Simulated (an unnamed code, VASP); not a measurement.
Two plane-wave programs on Rb2Pt

```
Rb Pt
1.0
     5.18722    0.01845   -0.00711
    -2.57763    4.40731    0.05987
    -0.01625    0.14859   11.95363
Rb Pt
4 2
Cartesian
  2.7373 1.8046 4.4860
  2.8485 1.4462 10.4722
  -0.2620 2.8728 1.5587
  0.0971 3.1045 7.3954
  -0.1525 -0.1228 -0.1065
  -0.0898 0.1177 6.1837
```

Change from the starting cell: cell x2, atoms moved at random (sigma 0.15 Å) and cell strained at random (1.5 %), then relaxed without symmetry.

Alike in both runs: task relaxation of cell and atoms; functional PBE; k mesh 3 × 3 × 1; occupations gaussian, width 0.1 eV; no spin polarisation.

```csv
,VASP,unnamed code
version,VASP 6.6.1,unnamed code
potentials or method,"VASP PAW PBE potentials, release 64 (Rb_sv, Pt), cutoff 600 eV","scalar-relativistic, plane waves, PAW"
valence electrons in the cell,56,72
```

The unnamed code gave:

- gap on the k mesh at the Fermi level, each at its own relaxed structure (eV): 0.96
- relaxed volume (Å³/atom): 46.79
- relaxed cell length with the largest relative difference (Å): 11.424

Question: Estimate VASP's values.

Answer: gap on the k mesh at the Fermi level, each at its own relaxed structure (eV): 0.57; relaxed volume (Å³/atom): 49.75; relaxed cell length with the largest relative difference (Å): 12.786.

VASP's potentials hold 56 valence electrons a cell and the unnamed code's 72, so a difference there can come from the potentials and not from the codes.

The k mesh is coarse, so the values compare programs but aren't converged. Spin-orbit coupling is off throughout.

How long it took:

|  | VASP | unnamed code |
| --- | --- | --- |
| wall time | not given | 139 s |
| run on | 1 core | 1 thread |
| processor | Intel Xeon 8259CL | Arm Neoverse V1 |
| launch command | `mpirun -np 1 vasp_std > vasp.out` | `dft run input.yaml --threads 1 --pin off --max-ram 2048MiB --backend cpu --events-out ev --progress --plain --runs-dir out` |

Each time is that of a single run on a host shared with other jobs, which can slow it. The unnamed code's time covers its whole relaxation, of 18 steps. The unnamed code was a development build.
